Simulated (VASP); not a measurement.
# ErSi3 (Pm-3m) in VASP: single point with PBE

Aim: the single point of ErSi3 with PBE.

Everything below comes from runs of VASP 6.6.1. Logs are shortened: lines on timing, memory, paths and dates and some standing lists are left out, and cuts for length are marked.

## Step 1: The cell of the first run

Symmetry: Pm-3m, No. 221, cubic system. The conventional cell has a = 4.085 Å, b = 4.085 Å, c = 4.085 Å, α = 90.00°, β = 90.00°, γ = 90.00°. Er (site symmetry m-3m) has 12 Si at 2.89 Å within 3.8 Å. Within 3.8 Å of Si (site symmetry 4/mmm) lie 4 Er at 2.89 Å and 8 Si at 2.89 Å.

## Step 2: Single point, PBE

File INCAR:

```
SYSTEM = ErSi3
PREC     = Accurate       ! precision mode
ENCUT    = 520            ! plane-wave cutoff, eV
EDIFF    = 1E-6           ! SCF threshold, eV
ISMEAR   = 0              ! smearing method
SIGMA    = 0.05           ! smearing width, eV
LREAL    = .FALSE.        ! projectors in reciprocal space
LASPH    = .TRUE.         ! aspherical terms in the spheres
NELM     = 100            ! most SCF steps
ALGO     = Normal         ! electronic algorithm
ISIF     = 2              ! what is computed and relaxed
LWAVE    = .FALSE.        ! write WAVECAR
LCHARG   = .FALSE.        ! write CHGCAR
GGA      = PE             ! functional
NBANDS   = 25             ! bands
```

File KPOINTS:

```
regular mesh
0
G
  8 8 8
  0 0 0
```

File POSCAR:

```
ErSi3
1.0
    4.0846362755      0.0000000000      0.0000000000
    0.0000000000      4.0846362755      0.0000000000
    0.0000000000      0.0000000000      4.0846362755
Er Si
1 3
Direct
    0.0000000000      0.0000000000      0.0000000000
    0.0000000000      0.5000000000      0.5000000000
    0.5000000000      0.5000000000      0.0000000000
    0.5000000000      0.0000000000      0.5000000000
```

Potentials or basis: VASP PAW PBE potentials, release 64 (Er, Si).

On the command line:

```console
cat potpaw_PBE.64/Er/POTCAR potpaw_PBE.64/Si/POTCAR > POTCAR
mpirun -np 1 vasp_std > vasp.out
```

OUTCAR:

```text
SYSTEM = ErSi3
   PREC = Accurate
   ENCUT = 520
   EDIFF = 1E-6
   ISMEAR = 0
   LREAL = .FALSE.
   LASPH = .TRUE.
   NELM = 100
   ISIF = 2
   GGA = PE

 ion  position               nearest neighbor table
   1  0.000  0.000  0.000-   2 2.89   3 2.89   4 2.89   2 2.89   4 2.89   2 2.89   3 2.89   2 2.89
                             3 2.89   4 2.89   4 2.89   3 2.89
   2  0.000  0.500  0.500-   1 2.89   3 2.89   4 2.89   1 2.89   3 2.89   1 2.89   4 2.89   1 2.89
                             3 2.89   4 2.89   3 2.89   4 2.89
   3  0.500  0.500  0.000-   1 2.89   2 2.89   4 2.89   2 2.89   4 2.89   1 2.89   4 2.89   4 2.89
                             1 2.89   2 2.89   2 2.89   1 2.89
   4  0.500  0.000  0.500-   1 2.89   2 2.89   3 2.89   1 2.89   3 2.89   2 2.89   3 2.89   3 2.89
                             1 2.89   2 2.89   1 2.89   2 2.89

  LATTYP: Found a simple cubic cell.
 ALAT       =     4.0846362755

  Lattice vectors:

 A1 = (   4.0846362755,   0.0000000000,   0.0000000000)
 A2 = (   0.0000000000,   4.0846362755,   0.0000000000)
 A3 = (   0.0000000000,   0.0000000000,   4.0846362755)

Analysis of symmetry for initial positions (statically):
=====================================================================
 Subroutine PRICEL returns:
 Original cell was already a primitive cell.

 Routine SETGRP: Setting up the symmetry group for a
 simple cubic supercell.

 Subroutine GETGRP returns: Found 48 space group operations
 (whereof 48 operations were pure point group operations)
 out of a pool of 48 trial point group operations.

The static configuration has the point symmetry O_h .

Analysis of symmetry for dynamics (positions and initial velocities):
=====================================================================
 Subroutine PRICEL returns:
 Original cell was already a primitive cell.

 Routine SETGRP: Setting up the symmetry group for a
 simple cubic supercell.

 Subroutine GETGRP returns: Found 48 space group operations
 (whereof 48 operations were pure point group operations)
 out of a pool of 48 trial point group operations.

The dynamic configuration has the point symmetry O_h .

 Subroutine INISYM returns: Found 48 space group operations
 (whereof 48 operations are pure point group operations),
 and found     1 'primitive' translations

----------------------------------------------------------------------------------------

                                     Primitive cell

[... 94 lines left out ...]
   EDIFF  = 0.1E-05   stopping-criterion for ELM
   LREAL  =      F    real-space projection
   EDIFFG = 0.1E-04   stopping-criterion for IOM
   NSW    =      0    number of steps for IOM
   IBRION =     -1    ionic relax: 0-MD 1-quasi-New 2-CG
   NFREE  =      0    steps in history (QN), initial steepest desc. (CG)
   ISIF   =      2    stress and relaxation
   ISYM   =      2    0-nonsym 1-usesym 2-fastsym
   POTIM  = 0.5000    time-step for ionic-motion
   TEBEG  =    0.0;   TEEND  =   0.0 temperature during run
   PSTRESS=    0.0 pullay stress
   NELECT =      34.0000    total number of electrons
   NUPDOWN=      -1.0000    fix difference up-down
   EMIN   =  10.00;   EMAX   =-10.00  energy-range for DOS
   EFERMI =   0.00;   METHOD = LEGACY
   ISMEAR =     0;   SIGMA  =   0.05  broadening in eV -4-tet -1-fermi 0-gaus
   EFERMI_NEDOS =   21; number of points for ismear=-14 and -15
   IALGO  =     38    algorithm
   IMIX   =      4    mixing-type and parameters
     AMIX     =   0.40;   BMIX     =  1.00
     AMIX_MAG =   1.60;   BMIX_MAG =  1.00
  volume/ion in A,a.u.               =      17.04       114.97
  Fermi-wavevector in a.u.,A,eV,Ry     =   1.298418  2.453654 22.937904  1.685888
  Thomas-Fermi vector in A             =   2.429747
   LORBIT       =      0    0 simple, 1 ext, 2 COOP (PROOUT), +10 PAW based schemes
   GGA     = PE    functional components
   LHFCALC =     F    Hartree Fock is set to
   AEXX    =    0.0000 exact exchange contribution
   IVDW    =     0    specifies the selected vdW correction
   LEPSILON=     F    determine dielectric tensor
   LRPA    =     F    only Hartree local field effects (RPA)
 non-spin polarized calculation
 Gauss-broadening in eV      SIGMA  =   0.05
  energy-cutoff  :      520.00
  volume of cell :       68.15
 maximum number of plane-waves:      1856
   NGX = 15   NGY = 15   NGZ = 15

 number of electron      33.9999965 magnetization

 Free energy of the ion-electron system (eV)
  ---------------------------------------------------
  ext. energy  EPLUGINS =         0.00000000
  ---------------------------------------------------
  free energy    TOTEN  =       -21.42877852 eV

  energy without entropy =      -21.41683811  energy(sigma->0) =      -21.42280832

 E-fermi :   7.2553     XC(G=0): -11.2360

 val. band max:        7.2438940542   @ k =   0.2500   0.0000   0.0000
 cond. band min:       7.2561925347   @ k =   0.3750   0.3750   0.0000
 fundamental gap:      0.0122984804
 Fermi energy:         7.2553255439

 k-point     1 :       0.0000    0.0000    0.0000
  band No.  band energies     occupation
      1     -40.3505      2.00000
      2     -14.7515      2.00000
      3     -14.7515      2.00000
      4     -14.7515      2.00000
      5      -4.7553      2.00000
      6       2.1799      2.00000
[... 661 lines left out ...]
     24      12.4000      0.00000
     25      13.0033      0.00000

 [... further k-points ...]

------------------------ aborting loop because EDIFF is reached ----------------------------------------

  FORCE on cell =-STRESS in cart. coord.  units (eV):
  Direction    XX          YY          ZZ          XY          YZ          ZX
  --------------------------------------------------------------------------------------
  -------------------------------------------------------------------------------------
  Total       -1.7017288     -1.7017288     -1.7017288      0.0000000      0.0000000      0.0000000
  in kB      -40.0074403    -40.0074403    -40.0074403      0.0000000      0.0000000      0.0000000
  external PRESSURE =     -40.0074403 kB  Pullay stress =       0.0000000 kB

 VOLUME and BASIS-vectors are now :
 -----------------------------------------------------------------------------
  energy-cutoff  :      520.00
  volume of cell :       68.15
      direct lattice vectors                 reciprocal lattice vectors
     4.084636276  0.000000000  0.000000000     0.244819840  0.000000000  0.000000000
     0.000000000  4.084636276  0.000000000     0.000000000  0.244819840  0.000000000
     0.000000000  0.000000000  4.084636276     0.000000000  0.000000000  0.244819840

 POSITION                                       TOTAL-FORCE (eV/Angst)
 -----------------------------------------------------------------------------------
      0.00000      0.00000      0.00000         0.000000      0.000000      0.000000
      0.00000      2.04232      2.04232         0.000000      0.000000      0.000000
      2.04232      2.04232      0.00000         0.000000      0.000000      0.000000
      2.04232      0.00000      2.04232         0.000000      0.000000      0.000000
 -----------------------------------------------------------------------------------
    total drift:                                0.000000     -0.000000     -0.000000

  FREE ENERGIE OF THE ION-ELECTRON SYSTEM (eV)
  ---------------------------------------------------
  free  energy   TOTEN  =       -21.4287785186 eV

  energy  without entropy=      -21.4168381136  energy(sigma->0) =      -21.42280832
```

stdout:

```text
POSCAR found type information on POSCAR ErSi
 POSCAR found :  2 types and       4 ions
 scaLAPACK will be used
 LDA part: xc-table for (Slater+PW92), standard interpolation
 POSCAR, INCAR and KPOINTS ok, starting setup
 FFT: planning ... GRIDC
 FFT: planning ... GRID_SOFT
 FFT: planning ... GRID
 WAVECAR not read
 entering main loop
```

Wall time 6 min (1 thread of Intel Xeon 8259CL, shared host); peak memory 0.22 GiB.

Results:

```yaml
Free_energy: -21.4288 eV
Pressure: -4.0 GPa
Band_gap_on_the_k_mesh: zero (band 17 reaches 7.40 eV, above the bottom of band 18 at 7.13 eV)
```

Caveat: spin-orbit coupling is left out, which moves the levels of the heavy elements; without U or exact exchange the f levels are misplaced, which can close gaps and shift moments and volumes. Spin polarisation is off, so any magnetic state and its effect on volume and gap are missing.
